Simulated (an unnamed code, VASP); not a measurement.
**W in VASP and in the unnamed code**

INCAR

```
SYSTEM = W
ALGO = Fast
EDIFF = 1E-6
ENCUT = 520
ISIF = 2
ISMEAR = 0
LASPH = .True.
LCHARG = .True.
LELF = .True.
LREAL = .False.
LVHAR = .True.
LWAVE = .False.
NBANDS = 21
NELM = 100
PREC = Accurate
SIGMA = 0.15
```

File KPOINTS:

```
k-points
0
Gamma
  16 16 12
  0 0 0
```

Contents of POSCAR:

```
W
1.0
    0.0000000000     -1.9862702900     -1.9862702900
    0.0000000000      1.9862702900     -1.9862702900
    3.9725405800      0.0000000000      0.0000000000
W
2
Direct
    0.5508490715      0.4491509285      0.4931529963
   -0.0508490715      0.0508490715      0.0068470037
```

Input for the unnamed code:

```yaml
crystal:
  lattice:
    - [0.0, -1.98627029, -1.98627029]
    - [0.0, 1.98627029, -1.98627029]
    - [3.97254058, 0.0, 0.0]
  atoms:
    - { symbol: W, position: [0.5508490715, 0.4491509285, 0.4931529963] }
    - { symbol: W, position: [-0.0508490715, 0.0508490715, 0.0068470037] }
basis:
  ecutwfc: 420
kpoints:
  mp_grid: { grid: [16, 16, 12] }
hamiltonian:
  xc: lda
scf:
  occupations: { method: gaussian, width: 0.15 }
output:
  forces: true
  stress: true
  eigenvalues: true
```

Change from the starting cell: mode 4 frozen in at -0.202 Å and mode 6 at -0.027 Å (largest displacements).

Alike in both runs: task single point; functional LDA; k mesh 16 × 16 × 12; occupations gaussian, width 0.15 eV; no spin polarisation.

```csv
,VASP,unnamed code
version,VASP 6.6.1,unnamed code
potentials or method,"VASP PAW LDA potentials, release 64 (W_sv)","scalar-relativistic, plane waves, PAW"
plane-wave cutoff (eV),520,420
valence electrons in the cell,28,28
```

The unnamed code gave:

- gap on the k mesh at the Fermi level (eV): none
- pressure (GPa): 10.1
- traceless stress, the component that is largest in VASP (GPa): -8.58
- rms of the force components (eV/Å): 1.009

Problem. What did VASP give for the same quantities?

Solution. gap on the k mesh at the Fermi level (eV): none; pressure (GPa): 12.1; traceless stress, the component that is largest in VASP (GPa): -8.56; rms of the force components (eV/Å): 1.053.

LDA's correlation is that of Perdew and Zunger in VASP and of Perdew and Wang (1992) in the unnamed code. Atom by atom the forces differ by 0.044 eV/Å (rms over components). A gap of «none» marks a metal or a gap that the smearing closes.

Neither program's run includes spin-orbit coupling.

Time and hardware:

- unnamed code: 5.7 s of wall time on 2 threads of an Intel Xeon 6975P-C (Granite Rapids), started by `dft run input.yaml --threads 2 --pin off --max-ram 4096MiB --backend cpu --events-out ev --progress --plain --runs-dir out`.

Each run was timed once on a shared host, so it is rough. A run may also have computed things that aren't shown. The unnamed code was a development build.
